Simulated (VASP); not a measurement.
Here is a VASP 6.6.1 calculation.

INCAR

```
SYSTEM = La2Ta2O
  PREC = Accurate
  ENCUT = 600
  EDIFF = 1E-6
  ISMEAR = 0
  SIGMA = 0.2
  LREAL = .FALSE.
  LASPH = .TRUE.
  NELM = 200
  ALGO = Normal
  ISIF = 2
  LWAVE = .FALSE.
  LCHARG = .FALSE.
  GGA = PE
  NBANDS = 33
  GGA_COMPAT = .FALSE.
  LMAXMIX = 6
```

File KPOINTS:

```
Automatic mesh
0
G
  4 4 4
  0 0 0
```

The input POSCAR:

```
La2Ta2O
1.0
    0.0000000000      5.6905744952      3.2756649281
    3.2599388603      0.0000000000      3.2756649281
    3.2599388603      5.6905744952      0.0000000000
La Ta O
2 2 1
Direct
    0.8461028165      0.3457774389      0.1538971835
    0.3457774389      0.8461028165      0.6542225611
    0.3457733212      0.3457733212      0.1542266788
    0.8457733212      0.8457733212      0.6542266788
    0.8458053923      0.8458053923      0.1541946077
```

Potentials or basis: VASP PAW PBE potentials, release 64 (La, Ta_pv, O).

Command:

```sh
$ cat potpaw_PBE.64/La/POTCAR potpaw_PBE.64/Ta_pv/POTCAR potpaw_PBE.64/O/POTCAR > POTCAR
$ mpirun -np 1 vasp_std > vasp.out
```

Q: Estimate the largest force.

A: 0.009 eV/Å.

Q: Predict the pressure.

A: -0.4 GPa.

Stress tensor (GPa, compression positive):
```
-0.36  0.00  0.00
 0.00 -0.36  0.00
 0.00  0.00 -0.51
```

Caveat: the k points lie up to 0.37 Å⁻¹ apart.

Timing: the PBE single point behind this (5 atoms in its input) took 5.4 min of wall time on one MPI rank of Intel Xeon 8481C. The host was shared with other jobs.
